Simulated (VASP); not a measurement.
# Y (P6_3/mmc) in VASP: notebook

Runs on Y. Level: PBEsol. Tasks: single point, relaxation of cell and atoms.

Program: VASP 6.6.1. These are calculated values, not measurements. Logs are shortened: lines on timing, memory, paths and dates and some standing lists are left out, and cuts for length are marked.

## (1) The cell of the first run

It takes space group P6_3/mmc (No. 194, hexagonal). Conventional cell: a = 3.592 Å, b = 3.592 Å, c = 5.609 Å, α = 90.00°, β = 90.00°, γ = 120.00°. Y (site symmetry -6m2) has 12 Y at 3.49 to 3.59 Å within 4.6 Å.

## (2) Single point, PBEsol

The input, INCAR:

```
SYSTEM = Y
ALGO = Normal ; EDIFF = 1E-6
ENCUT = 520 ; GGA = PS
ISIF = 2 ; ISMEAR = -1
LASPH = .True. ; LCHARG = .False.
LREAL = .False. ; LWAVE = .False.
NBANDS = 18 ; NELM = 60
PREC = Accurate ; SIGMA = 0.05
```

The input, KPOINTS:

```
k-points
0
Gamma
  8 8 5
  0 0 0
```

The input, POSCAR:

```
Y
1.0
    3.5916950408      0.0000000000      0.0000000000
   -1.7958475204      3.1104991479      0.0000000000
    0.0000000000      0.0000000000      5.6090295496
Y
2
Direct
    0.3333333333      0.6666666667      0.2500000000
    0.6666666667      0.3333333333      0.7500000000
```

Potentials or basis: VASP PAW PBE potentials, release 64 (Y_sv).

Command:

```bash
> cat potpaw_PBE.64/Y_sv/POTCAR > POTCAR
> mpirun -np 1 vasp_std > vasp.out
```

OUTCAR:

```text
SYSTEM = Y
   EDIFF = 1E-6
   ENCUT = 520
   GGA = PS
   ISIF = 2
   ISMEAR = -1
   LASPH = .True.
   LREAL = .False.
   NELM = 60
   PREC = Accurate

 ion  position               nearest neighbor table
   1  0.333  0.667  0.250-   2 3.49   2 3.49   2 3.49   2 3.49   2 3.49   2 3.49
   2  0.667  0.333  0.750-   1 3.49   1 3.49   1 3.49   1 3.49   1 3.49   1 3.49

  LATTYP: Found a hexagonal cell.
 ALAT       =     3.5916950408
 C/A-ratio  =     1.5616664238

  Lattice vectors:

 A1 = (   3.5916950408,   0.0000000000,   0.0000000000)
 A2 = (  -1.7958475204,   3.1104991479,   0.0000000000)
 A3 = (   0.0000000000,   0.0000000000,   5.6090295496)

Analysis of symmetry for initial positions (statically):
=====================================================================
 Subroutine PRICEL returns:
 Original cell was already a primitive cell.

 Routine SETGRP: Setting up the symmetry group for a
 hexagonal supercell.

 Subroutine GETGRP returns: Found 24 space group operations
 (whereof 12 operations were pure point group operations)
 out of a pool of 24 trial point group operations.

The static configuration has the point symmetry D_3d.
 The point group associated with its full space group is D_6h.

Analysis of symmetry for dynamics (positions and initial velocities):
=====================================================================
 Subroutine PRICEL returns:
 Original cell was already a primitive cell.

 Routine SETGRP: Setting up the symmetry group for a
 hexagonal supercell.

 Subroutine GETGRP returns: Found 24 space group operations
 (whereof 12 operations were pure point group operations)
 out of a pool of 24 trial point group operations.

The dynamic configuration has the point symmetry D_3d.
 The point group associated with its full space group is D_6h.

 Subroutine INISYM returns: Found 24 space group operations
 (whereof 12 operations are pure point group operations),
 and found     1 'primitive' translations

----------------------------------------------------------------------------------------

                                     Primitive cell

  volume of cell :      62.6639

  direct lattice vectors                    reciprocal lattice vectors
     3.591695041  0.000000000  0.000000000     0.278420074  0.160745905  0.000000000
    -1.795847520  3.110499148  0.000000000     0.000000000  0.321491810  0.000000000
     0.000000000  0.000000000  5.609029550     0.000000000  0.000000000  0.178283960

  length of vectors
     3.591695041  3.591695041  5.609029550     0.321491810  0.321491810  0.178283960

  position of ions in fractional coordinates (direct lattice)
     0.333333333  0.666666667  0.250000000
     0.666666667  0.333333333  0.750000000

  ion indices of the primitive-cell ions
   primitive index   ion index
                 1           1
                 2           2

----------------------------------------------------------------------------------------

 KPOINTS: k-points

Automatic generation of k-mesh.
 Grid dimensions read from file:
 generate k-points for:    8    8    5

 Generating k-lattice:

  Cartesian coordinates                     Fractional coordinates (reciprocal lattice)
     0.034802509  0.020093238  0.000000000     0.125000000  0.000000000  0.000000000
     0.000000000  0.040186476  0.000000000     0.000000000  0.125000000  0.000000000
     0.000000000  0.000000000  0.035656792     0.000000000  0.000000000  0.200000000

  Length of vectors
     0.040186476  0.040186476  0.035656792

  Shift w.r.t. Gamma in fractional coordinates (k-lattice)
     0.000000000  0.000000000  0.000000000

 Subroutine IBZKPT returns following result:
 ===========================================

 Found     30 irreducible k-points:

 Following reciprocal coordinates:
            Coordinates               Weight
  0.000000  0.000000  0.000000      1.000000
  0.125000  0.000000  0.000000      6.000000
  0.250000  0.000000  0.000000      6.000000
  0.375000  0.000000  0.000000      6.000000
  0.500000  0.000000  0.000000      3.000000
  0.125000  0.125000  0.000000      6.000000
[... 16 lines left out ...]
  0.250000  0.000000  0.400000     12.000000
  0.375000  0.000000  0.400000     12.000000
 [... further k-points ...]
   k-points           NKPTS =     30   k-points in BZ     NKDIM =     30   number of bands    NBANDS=     18
   number of dos      NEDOS =    301   number of ions     NIONS =      2
   total plane-waves  NPLWV =  32928
   dimension x,y,z NGX =    28 NGY =   28 NGZ =   42
   dimension x,y,z NGXF=    56 NGYF=   56 NGZF=   84
   ions per type =               2
   NGX,Y,Z   is equivalent  to a cutoff of  12.96, 12.96, 12.45 a.u.
   NGXF,Y,Z  is equivalent  to a cutoff of  25.92, 25.92, 24.90 a.u.
 SYSTEM =  Y
   PREC   = accura    normal or accurate (medium, high low for compatibility)
   ISTART =      0    job   : 0-new  1-cont  2-samecut
   ICHARG =      2    charge: 1-file 2-atom 10-const
   ISPIN  =      1    spin polarized calculation?
   LNONCOLLINEAR =      F non collinear calculations
   LSORBIT =      F    spin-orbit coupling
   LASPH  =      T    aspherical Exc in radial PAW
   ENCUT  =  520.0 eV  38.22 Ry    6.18 a.u.   6.68  6.68 10.43*2*pi/ulx,y,z
   NELM   =     60;   NELMIN=  2; NELMDL= -5     # of ELM steps
   EDIFF  = 0.1E-05   stopping-criterion for ELM
   LREAL  =      F    real-space projection
   EDIFFG = 0.1E-04   stopping-criterion for IOM
   NSW    =      0    number of steps for IOM
   IBRION =     -1    ionic relax: 0-MD 1-quasi-New 2-CG
   NFREE  =      0    steps in history (QN), initial steepest desc. (CG)
   ISIF   =      2    stress and relaxation
   ISYM   =      2    0-nonsym 1-usesym 2-fastsym
   POTIM  = 0.5000    time-step for ionic-motion
   TEBEG  =    0.0;   TEEND  =   0.0 temperature during run
   PSTRESS=    0.0 pullay stress
   NELECT =      22.0000    total number of electrons
   NUPDOWN=      -1.0000    fix difference up-down
   EMIN   =  10.00;   EMAX   =-10.00  energy-range for DOS
   EFERMI =   0.00;   METHOD = LEGACY
   ISMEAR =    -1;   SIGMA  =   0.05  broadening in eV -4-tet -1-fermi 0-gaus
   EFERMI_NEDOS =   21; number of points for ismear=-14 and -15
   IALGO  =     38    algorithm
   IMIX   =      4    mixing-type and parameters
     AMIX     =   0.40;   BMIX     =  1.00
     AMIX_MAG =   1.60;   BMIX_MAG =  1.00
  volume/ion in A,a.u.               =      31.33       211.44
  Fermi-wavevector in a.u.,A,eV,Ry     =   1.154897  2.182439 18.147279  1.333787
  Thomas-Fermi vector in A             =   2.291530
   LORBIT       =      0    0 simple, 1 ext, 2 COOP (PROOUT), +10 PAW based schemes
   GGA     = PS    functional components
   LHFCALC =     F    Hartree Fock is set to
   AEXX    =    0.0000 exact exchange contribution
   IVDW    =     0    specifies the selected vdW correction
   LEPSILON=     F    determine dielectric tensor
   LRPA    =     F    only Hartree local field effects (RPA)
 non-spin polarized calculation
  energy-cutoff  :      520.00
  volume of cell :       62.66
 maximum number of plane-waves:      1725
 NGX is ok and might be reduce to    28

 number of electron      22.0000001 magnetization

 Free energy of the ion-electron system (eV)
  ---------------------------------------------------
  ext. energy  EPLUGINS =         0.00000000
  ---------------------------------------------------
  free energy    TOTEN  =       -13.64512091 eV

  energy without entropy =      -13.60515314  energy(sigma->0) =      -13.62513702

 E-fermi :   3.0965     XC(G=0):  -9.7190

 val. band max:        3.0892905054   @ k =   0.3750   0.2500   0.4000
 cond. band min:       3.1546656060   @ k =   0.2500   0.0000   0.4000
 fundamental gap:      0.0653751006
 Fermi energy:         3.0964669526

 k-point     1 :       0.0000    0.0000    0.0000
  band No.  band energies     occupation
      1     -39.3652      2.00000
      2     -39.2727      2.00000
      3     -19.7297      2.00000
      4     -19.1676      2.00000
      5     -19.1676      2.00000
      6     -19.0607      2.00000
[... 10 lines left out ...]
     17       5.9689      0.00000
     18       5.9689      0.00000

 k-point     2 :       0.1250    0.0000    0.0000
  band No.  band energies     occupation
      1     -39.3559      2.00000
      2     -39.2696      2.00000
      3     -19.6974      2.00000
      4     -19.2319      2.00000
      5     -19.1895      2.00000
      6     -19.1279      2.00000
[... 10 lines left out ...]
     17       5.7217      0.00000
     18       5.8439      0.00000

 k-point     3 :       0.2500    0.0000    0.0000
  band No.  band energies     occupation
      1     -39.3321      2.00000
      2     -39.2632      2.00000
      3     -19.6102      2.00000
      4     -19.3877      2.00000
      5     -19.2820      2.00000
      6     -19.2391      2.00000
[... 10 lines left out ...]
     17       6.4703      0.00000
     18       6.6961      0.00000

 k-point     4 :       0.3750    0.0000    0.0000
  band No.  band energies     occupation
      1     -39.3051      2.00000
      2     -39.2599      2.00000
      3     -19.5437      2.00000
      4     -19.4982      2.00000
      5     -19.4263      2.00000
      6     -19.2859      2.00000
[... 375 lines left out ...]
      4     -19.3153      2.00000
      5     -19.1747      2.00000
      6     -19.1481      2.00000
[... 10 lines left out ...]
     17       7.1375      0.00000
     18       7.2207      0.00000

 k-point    23 :       0.2500    0.0000    0.4000
  band No.  band energies     occupation
      1     -39.3084      2.00000
      2     -39.2871      2.00000
      3     -19.5373      2.00000
      4     -19.4406      2.00000
      5     -19.2413      2.00000
      6     -19.1884      2.00000
[... 10 lines left out ...]
     17       7.2038      0.00000
     18       7.3396      0.00000

 k-point    24 :       0.3750    0.0000    0.4000
  band No.  band energies     occupation
      1     -39.2895      2.00000
      2     -39.2755      2.00000
      3     -19.6292      2.00000
      4     -19.5768      2.00000
      5     -19.2474      2.00000
      6     -19.2276      2.00000
[... 10 lines left out ...]
     17       7.8140      0.00000
     18       7.9299      0.00000

 [... further k-points ...]

------------------------ aborting loop because EDIFF is reached ----------------------------------------

  FORCE on cell =-STRESS in cart. coord.  units (eV):
  Direction    XX          YY          ZZ          XY          YZ          ZX
  --------------------------------------------------------------------------------------
  -------------------------------------------------------------------------------------
  Total       -0.0464612     -0.0464612     -0.0527924      0.0000000      0.0000000      0.0000000
  in kB       -1.1879096     -1.1879096     -1.3497852      0.0000000      0.0000000      0.0000000
  external PRESSURE =      -1.2418681 kB  Pullay stress =       0.0000000 kB

 VOLUME and BASIS-vectors are now :
 -----------------------------------------------------------------------------
  energy-cutoff  :      520.00
  volume of cell :       62.66
      direct lattice vectors                 reciprocal lattice vectors
     3.591695041  0.000000000  0.000000000     0.278420074  0.160745905  0.000000000
    -1.795847520  3.110499148  0.000000000     0.000000000  0.321491810  0.000000000
     0.000000000  0.000000000  5.609029550     0.000000000  0.000000000  0.178283960

 POSITION                                       TOTAL-FORCE (eV/Angst)
 -----------------------------------------------------------------------------------
     -0.00000      2.07367      1.40226         0.000000      0.000000      0.000000
      1.79585      1.03683      4.20677        -0.000000      0.000000      0.000000
 -----------------------------------------------------------------------------------
    total drift:                               -0.000000      0.000000     -0.000000

  FREE ENERGIE OF THE ION-ELECTRON SYSTEM (eV)
  ---------------------------------------------------
  free  energy   TOTEN  =       -13.6451209108 eV

  energy  without entropy=      -13.6051531379  energy(sigma->0) =      -13.62513702
```

It took 43 s on 1 thread of Intel Xeon Platinum 8375C at 2.90GHz (Ice Lake), shared host; peak memory 0.2 GiB.

Results:

```yaml
Free_energy: -13.6451 eV
Pressure: -0.1 GPa
Band_gap_on_the_k_mesh: zero (bands 11 and 12 overlap by 1.50 eV)
```

Caveat: the PAW data sets were made with another functional, which shifts forces and pressure a little.

[end of part 1 of 2]

The gap in the log of VASP goes by the Fermi energy; the results here count the filled bands.